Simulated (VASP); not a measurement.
# BaTiO3 (Amm2) in VASP: further runs

BaTiO3 is run at these levels: PBE; tasks: single point.

Everything below comes from runs of VASP 6.6.1. Logs are shortened: lines on timing, memory, paths and dates and some standing lists are left out, and cuts for length are marked.

## 1. The cell of the first run

Symmetry: Amm2, No. 38, orthorhombic system. Conventional cell: a = 3.984 Å, b = 5.674 Å, c = 5.578 Å, α = 90.00°, β = 90.00°, γ = 90.00°. Ba (site symmetry mm2) has 12 O at 2.74 to 2.84 Å and 8 Ti at 3.39 to 3.47 Å within 3.6 Å. Within 2.6 Å of Ti (site symmetry mm2) lie 6 O at 1.93 to 2.05 Å. Within 2.6 Å of O (site symmetry mm2) lie 2 Ti at 1.99 Å. Within 2.6 Å of O (site symmetry m) lie 2 Ti at 1.93 to 2.05 Å.

## 2. Single point, PBE (zz strain of -2 %)

INCAR

```
SYSTEM = BaTiO3
ALGO     = Normal         ! electronic algorithm
EDIFF    = 1E-6           ! SCF threshold, eV
ENCUT    = 520            ! plane-wave cutoff, eV
GGA      = PE             ! functional
ISIF     = 2              ! what is computed and relaxed
ISMEAR   = -1             ! smearing method
LASPH    = .TRUE.         ! aspherical terms in the spheres
LCHARG   = .FALSE.        ! write CHGCAR
LREAL    = .FALSE.        ! projectors in reciprocal space
LWAVE    = .FALSE.        ! write WAVECAR
NBANDS   = 28             ! bands
NELM     = 100            ! most SCF steps
PREC     = Accurate       ! precision mode
SIGMA    = 0.05           ! smearing width, eV
```

KPOINTS

```
k-points
0
G
  8 8 8
  0 0 0
```

POSCAR

```
BaTiO3
1.0
    3.9841000000      0.0000000000      0.0000000000
    0.0000000000      2.8370500000      2.7888840000
    0.0000000000     -2.8370500000      2.7888840000
Ba Ti O
1 1 3
Direct
    0.0000000000      0.0000000000      0.0000000000
    0.5000000000      0.5079000000      0.5079000000
    0.0000000000      0.4921000000      0.4921000000
    0.5000000000      0.5025100000      0.9937100000
    0.5000000000      0.9937100000      0.5025100000
```

Potentials or basis: VASP PAW PBE potentials, release 64 (Ba_sv, Ti_sv, O).

On the command line:

```sh
cat potpaw_PBE.64/Ba_sv/POTCAR potpaw_PBE.64/Ti_sv/POTCAR potpaw_PBE.64/O/POTCAR > POTCAR
mpirun -np 1 vasp_std > vasp.out
```

OUTCAR:

```text
SYSTEM = BaTiO3
   EDIFF = 1E-6
   ENCUT = 520
   GGA = PE
   ISIF = 2
   ISMEAR = -1
   LASPH = .TRUE.
   LREAL = .FALSE.
   NELM = 100
   PREC = Accurate

 ion  position               nearest neighbor table
   1  0.000  0.000  0.000-   3 2.74   4 2.81   5 2.81   4 2.81   5 2.81   4 2.82   5 2.82   5 2.82
                             4 2.82   3 2.83   3 2.84   3 2.84   2 3.39   2 3.39   2 3.46   2 3.46
   2  0.500  0.508  0.508-   4 1.93   5 1.93   3 1.99   3 1.99   5 2.05   4 2.05   1 3.39   1 3.39
                             1 3.46   1 3.46   1 3.47   1 3.47   1 3.47   1 3.47
   3  0.000  0.492  0.492-   2 1.99   2 1.99   1 2.74   1 2.83   1 2.84   1 2.84
   4  0.500  0.503  0.994-   2 1.93   2 2.05   1 2.81   1 2.81   1 2.82   1 2.82
   5  0.500  0.994  0.503-   2 1.93   2 2.05   1 2.81   1 2.81   1 2.82   1 2.82

  LATTYP: Found a base centered orthorhombic cell.
 ALAT       =     5.5777680000
 B/A-ratio  =     1.0172707076
 C/A-ratio  =     0.7142821286

  Lattice vectors:

 A1 = (   0.0000000000,   2.8370500000,   2.7888840000)
 A2 = (   0.0000000000,  -2.8370500000,   2.7888840000)
 A3 = (   3.9841000000,   0.0000000000,   0.0000000000)

Analysis of symmetry for initial positions (statically):
=====================================================================
 Subroutine PRICEL returns:
 Original cell was already a primitive cell.

 Routine SETGRP: Setting up the symmetry group for a
 base centered orthorhombic supercell.

 Subroutine GETGRP returns: Found  4 space group operations
 (whereof  4 operations were pure point group operations)
 out of a pool of  8 trial point group operations.

The static configuration has the point symmetry C_2v.

Analysis of symmetry for dynamics (positions and initial velocities):
=====================================================================
 Subroutine PRICEL returns:
 Original cell was already a primitive cell.

 Routine SETGRP: Setting up the symmetry group for a
 base centered orthorhombic supercell.

 Subroutine GETGRP returns: Found  4 space group operations
 (whereof  4 operations were pure point group operations)
 out of a pool of  8 trial point group operations.

The dynamic configuration has the point symmetry C_2v.

 Subroutine INISYM returns: Found  4 space group operations
 (whereof  4 operations are pure point group operations),
 and found     1 'primitive' translations

----------------------------------------------------------------------------------------

                                     Primitive cell

  volume of cell :      63.0460

  direct lattice vectors                    reciprocal lattice vectors
     3.984100000  0.000000000  0.000000000     0.250997716  0.000000000  0.000000000
     0.000000000  2.837050000  2.788884000     0.000000000  0.176239404  0.179283183
     0.000000000 -2.837050000  2.788884000     0.000000000 -0.176239404  0.179283183

  length of vectors
     3.984100000  3.978281874  3.978281874     0.250997716  0.251401645  0.251401645

  position of ions in fractional coordinates (direct lattice)
     0.000000000  0.000000000  0.000000000
     0.500000000  0.507900000  0.507900000
     0.000000000  0.492100000  0.492100000
     0.500000000  0.502510000  0.993710000
     0.500000000  0.993710000  0.502510000

  ion indices of the primitive-cell ions
   primitive index   ion index
                 1           1
                 2           2
                 3           3
                 4           4
                 5           5

----------------------------------------------------------------------------------------

 KPOINTS: k-points

Automatic generation of k-mesh.
 Grid dimensions read from file:
 generate k-points for:    8    8    8

 Generating k-lattice:

  Cartesian coordinates                     Fractional coordinates (reciprocal lattice)
     0.031374714  0.000000000  0.000000000     0.125000000  0.000000000  0.000000000
     0.000000000  0.022029925  0.022410398     0.000000000  0.125000000 -0.000000000
     0.000000000 -0.022029925  0.022410398     0.000000000 -0.000000000  0.125000000

  Length of vectors
     0.031374714  0.031425206  0.031425206

  Shift w.r.t. Gamma in fractional coordinates (k-lattice)
     0.000000000  0.000000000  0.000000000

 Subroutine IBZKPT returns following result:
 ===========================================

 Found    105 irreducible k-points:

 Following reciprocal coordinates:
            Coordinates               Weight
  0.000000  0.000000  0.000000      1.000000
  0.125000  0.000000  0.000000      2.000000
  0.250000  0.000000  0.000000      2.000000
  0.375000  0.000000  0.000000      2.000000
  0.500000  0.000000  0.000000      1.000000
  0.000000  0.125000  0.000000      4.000000
[... 16 lines left out ...]
  0.250000  0.500000  0.000000      4.000000
  0.375000  0.500000  0.000000      4.000000
 [... further k-points ...]
   k-points           NKPTS =    105   k-points in BZ     NKDIM =    105   number of bands    NBANDS=     28
   number of dos      NEDOS =    301   number of ions     NIONS =      5
   total plane-waves  NPLWV =  27000
   dimension x,y,z NGX =    30 NGY =   30 NGZ =   30
   dimension x,y,z NGXF=    60 NGYF=   60 NGZF=   60
   ions per type =               1   1   3
   NGX,Y,Z   is equivalent  to a cutoff of  12.52, 12.54, 12.54 a.u.
   NGXF,Y,Z  is equivalent  to a cutoff of  25.04, 25.07, 25.07 a.u.
 SYSTEM =  BaTiO3
   PREC   = accura    normal or accurate (medium, high low for compatibility)
   ISTART =      0    job   : 0-new  1-cont  2-samecut
   ICHARG =      2    charge: 1-file 2-atom 10-const
   ISPIN  =      1    spin polarized calculation?
   LNONCOLLINEAR =      F non collinear calculations
   LSORBIT =      F    spin-orbit coupling
   LASPH  =      T    aspherical Exc in radial PAW
   ENCUT  =  520.0 eV  38.22 Ry    6.18 a.u.   7.41  7.40  7.40*2*pi/ulx,y,z
   NELM   =    100;   NELMIN=  2; NELMDL= -5     # of ELM steps
   EDIFF  = 0.1E-05   stopping-criterion for ELM
   LREAL  =      F    real-space projection
   EDIFFG = 0.1E-04   stopping-criterion for IOM
   NSW    =      0    number of steps for IOM
   IBRION =     -1    ionic relax: 0-MD 1-quasi-New 2-CG
   NFREE  =      0    steps in history (QN), initial steepest desc. (CG)
   ISIF   =      2    stress and relaxation
   ISYM   =      2    0-nonsym 1-usesym 2-fastsym
   POTIM  = 0.5000    time-step for ionic-motion
   TEBEG  =    0.0;   TEEND  =   0.0 temperature during run
   PSTRESS=    0.0 pullay stress
   NELECT =      40.0000    total number of electrons
   NUPDOWN=      -1.0000    fix difference up-down
   EMIN   =  10.00;   EMAX   =-10.00  energy-range for DOS
   EFERMI =   0.00;   METHOD = LEGACY
   ISMEAR =    -1;   SIGMA  =   0.05  broadening in eV -4-tet -1-fermi 0-gaus
   EFERMI_NEDOS =   21; number of points for ismear=-14 and -15
   IALGO  =     38    algorithm
   IMIX   =      4    mixing-type and parameters
     AMIX     =   0.40;   BMIX     =  1.00
     AMIX_MAG =   1.60;   BMIX_MAG =  1.00
  volume/ion in A,a.u.               =      12.61        85.09
  Fermi-wavevector in a.u.,A,eV,Ry     =   1.406724  2.658323 26.924199  1.978873
  Thomas-Fermi vector in A             =   2.529056
   LORBIT       =      0    0 simple, 1 ext, 2 COOP (PROOUT), +10 PAW based schemes
   GGA     = PE    functional components
   LHFCALC =     F    Hartree Fock is set to
   AEXX    =    0.0000 exact exchange contribution
   IVDW    =     0    specifies the selected vdW correction
   LEPSILON=     F    determine dielectric tensor
   LRPA    =     F    only Hartree local field effects (RPA)
 non-spin polarized calculation
  energy-cutoff  :      520.00
  volume of cell :       63.05
 maximum number of plane-waves:      1739
 NGX is ok and might be reduce to    30

 number of electron      39.9999996 magnetization

 Free energy of the ion-electron system (eV)
  ---------------------------------------------------
  ext. energy  EPLUGINS =         0.00000000
  ---------------------------------------------------
  free energy    TOTEN  =       -39.92149585 eV

  energy without entropy =      -39.92149585  energy(sigma->0) =      -39.92149585

 E-fermi :   4.9078     XC(G=0): -11.3471

 val. band max:        3.9755446958   @ k =   0.5000   0.5000   0.5000
 cond. band min:       5.8270896870   @ k =   0.0000   0.0000   0.0000
 fundamental gap:      1.8515449913
 Fermi energy:         4.9077566223

 k-point     1 :       0.0000    0.0000    0.0000
  band No.  band energies     occupation
      1     -52.5634      2.00000
      2     -28.8002      2.00000
      3     -28.7852      2.00000
      4     -28.7830      2.00000
      5     -20.8152      2.00000
      6     -12.9658      2.00000
[... 20 lines left out ...]
     27       9.0374      0.00000
     28      11.5204      0.00000

 k-point     2 :       0.1250    0.0000    0.0000
  band No.  band energies     occupation
      1     -52.5632      2.00000
      2     -28.7999      2.00000
      3     -28.7913      2.00000
      4     -28.7849      2.00000
      5     -20.7965      2.00000
      6     -12.9810      2.00000
[... 20 lines left out ...]
     27       9.3503      0.00000
     28      11.8940      0.00000

 k-point     3 :       0.2500    0.0000    0.0000
  band No.  band energies     occupation
      1     -52.5628      2.00000
      2     -28.8112      2.00000
      3     -28.7991      2.00000
      4     -28.7842      2.00000
      5     -20.7509      2.00000
      6     -13.0629      2.00000
[... 20 lines left out ...]
     27      10.1765      0.00000
     28      12.4280      0.00000

 k-point     4 :       0.3750    0.0000    0.0000
  band No.  band energies     occupation
      1     -52.5624      2.00000
      2     -28.8310      2.00000
      3     -28.7983      2.00000
      4     -28.7834      2.00000
      5     -20.7042      2.00000
      6     -13.1827      2.00000
[... 578 lines left out ...]
     27      11.9497      0.00000
     28      12.4776      0.00000

 k-point    23 :       0.2500    0.5000    0.0000
  band No.  band energies     occupation
      1     -52.5617      2.00000
      2     -28.8493      2.00000
      3     -28.8082      2.00000
      4     -28.7886      2.00000
      5     -20.6427      2.00000
      6     -12.9567      2.00000
[... 20 lines left out ...]
     27      12.6584      0.00000
     28      12.8066      0.00000

 k-point    24 :       0.3750    0.5000    0.0000
  band No.  band energies     occupation
      1     -52.5613      2.00000
      2     -28.8479      2.00000
      3     -28.8274      2.00000
      4     -28.7879      2.00000
      5     -20.6135      2.00000
      6     -12.7401      2.00000
[... 20 lines left out ...]
     27      12.0944      0.00000
     28      13.6889      0.00000

 [... further k-points ...]

------------------------ aborting loop because EDIFF is reached ----------------------------------------

  FORCE on cell =-STRESS in cart. coord.  units (eV):
  Direction    XX          YY          ZZ          XY          YZ          ZX
  --------------------------------------------------------------------------------------
  -------------------------------------------------------------------------------------
  Total        2.6746714      2.1949303      3.9439648      0.0000000      0.0000000      0.0000000
  in kB       67.9709506     55.7793761    100.2272808      0.0000000      0.0000000      0.0000000
  external PRESSURE =      74.6592025 kB  Pullay stress =       0.0000000 kB

 VOLUME and BASIS-vectors are now :
 -----------------------------------------------------------------------------
  energy-cutoff  :      520.00
  volume of cell :       63.05
      direct lattice vectors                 reciprocal lattice vectors
     3.984100000  0.000000000  0.000000000     0.250997716  0.000000000  0.000000000
     0.000000000  2.837050000  2.788884000     0.000000000  0.176239404  0.179283183
     0.000000000 -2.837050000  2.788884000     0.000000000 -0.176239404  0.179283183

 POSITION                                       TOTAL-FORCE (eV/Angst)
 -----------------------------------------------------------------------------------
      0.00000      0.00000      0.00000         0.000000      0.000000      0.075255
      1.99205      0.00000      2.83295         0.000000      0.000000      0.061279
      0.00000      0.00000      2.74482         0.000000      0.000000      0.116575
      1.99205     -1.39356      4.17278         0.000000     -0.054316     -0.126554
      1.99205      1.39356      4.17278         0.000000      0.054316     -0.126554
 -----------------------------------------------------------------------------------
    total drift:                                0.000000     -0.000000      0.000091

  FREE ENERGIE OF THE ION-ELECTRON SYSTEM (eV)
  ---------------------------------------------------
  free  energy   TOTEN  =       -39.9214958536 eV

  energy  without entropy=      -39.9214958530  energy(sigma->0) =      -39.92149585
```

It took 1.9 min on 1 thread of Intel Xeon Platinum 8488C (Sapphire Rapids), shared host; peak memory 0.3 GiB.

What came out:

| Item | Value |
| --- | --- |
| Free energy | -39.9215 eV |
| Pressure | 7.5 GPa |
| Largest force | 0.138 eV/Å |
| Band gap on the k mesh | 1.85 eV (least direct gap 1.99 eV) |

Forces on the atoms (eV/Å):
```
Ba   0.000  0.000  0.075
Ti   0.000  0.000  0.061
O    0.000  0.000  0.117
O    0.000 -0.054 -0.127
O    0.000  0.054 -0.127
```

Caveat: the cell differs from its parent crystal (zz strain of -2 %); the cell stands under pressure; spin-orbit coupling is left out, which moves the levels of the heavy elements. A k mesh can miss the band edges.

## 3. Single point, PBE (zz strain of +1 %)

INCAR

```
ALGO = Normal
EDIFF = 1E-6
ENCUT = 520
GGA = PE
ISIF = 2
ISMEAR = -1
LASPH = True
LCHARG = False
LREAL = False
LWAVE = False
NBANDS = 28
NELM = 80
PREC = Accurate
SIGMA = 0.05
```

KPOINTS

```
k-points
0
Gamma
  8 8 8
```

Edit POSCAR of step 2 so:

```diff
@@ -3,4 +3,4 @@
     3.9841000000      0.0000000000      0.0000000000
-    0.0000000000      2.8370500000      2.7888840000
-    0.0000000000     -2.8370500000      2.7888840000
+    0.0000000000      2.8370500000      2.8742580000
+    0.0000000000     -2.8370500000      2.8742580000
 Ba Ti O
```

Potentials or basis: VASP PAW PBE potentials, release 64 (Ba_sv, Ti_sv, O).

On the command line:

```sh
cat potpaw_PBE.64/Ba_sv/POTCAR potpaw_PBE.64/Ti_sv/POTCAR potpaw_PBE.64/O/POTCAR > POTCAR
mpirun -np 1 vasp_std > vasp.out
```

It took 2 min on 1 thread of Intel Xeon Platinum 8488C (Sapphire Rapids), shared host; peak memory 0.31 GiB.

It converged, with:

```yaml
Free_energy: -39.9807 eV
Pressure: 2.0 GPa
Largest_force: 0.236 eV/Å
Band_gap_on_the_k_mesh: 1.75 eV (least direct gap 1.92 eV)
```

Forces on the atoms (eV/Å):
```
Ba   0.000  0.000  0.091
Ti   0.000  0.000  0.236
O    0.000  0.000  0.090
O    0.000  0.022 -0.209
O    0.000 -0.022 -0.209
```

Stress tensor (GPa, compression positive):
```
 3.28  0.00  0.00
 0.00  2.90  0.00
 0.00  0.00 -0.20
```

Levels at points of the mesh, in eV from the valence-band top:
| k point | band 17 | band 18 | band 19 | band 20 | band 21 | band 22 | band 23 | band 24 |
| --- | --- | --- | --- | --- | --- | --- | --- | --- |
| (0.00, 0.00, 0.00) | -1.08 | -0.26 | -0.26 | -0.17 | 1.75 | 1.78 | 1.88 | 3.83 |
| (0.50, 0.00, 0.00) | -1.85 | -1.83 | -0.84 | -0.71 | 1.93 | 3.49 | 3.51 | 3.82 |
| (0.00, 0.50, 0.00) | -1.80 | -1.71 | -0.78 | -0.73 | 1.95 | 3.41 | 3.42 | 3.90 |
| (0.50, 0.50, 0.00) | -1.73 | -0.87 | -0.87 | -0.09 | 3.42 | 3.51 | 3.87 | 4.62 |
| (0.00, 0.50, 0.50) | -1.71 | -0.98 | -0.93 | -0.14 | 3.40 | 3.45 | 3.81 | 4.77 |
| (0.50, 0.50, 0.50) | -2.36 | -0.05 | -0.02 | 0.00 | 4.06 | 4.10 | 4.10 | 6.59 |

Caveat: the cell differs from its parent crystal (zz strain of +1 %); spin-orbit coupling is left out, which moves the levels of the heavy elements. A k mesh can miss the band edges.
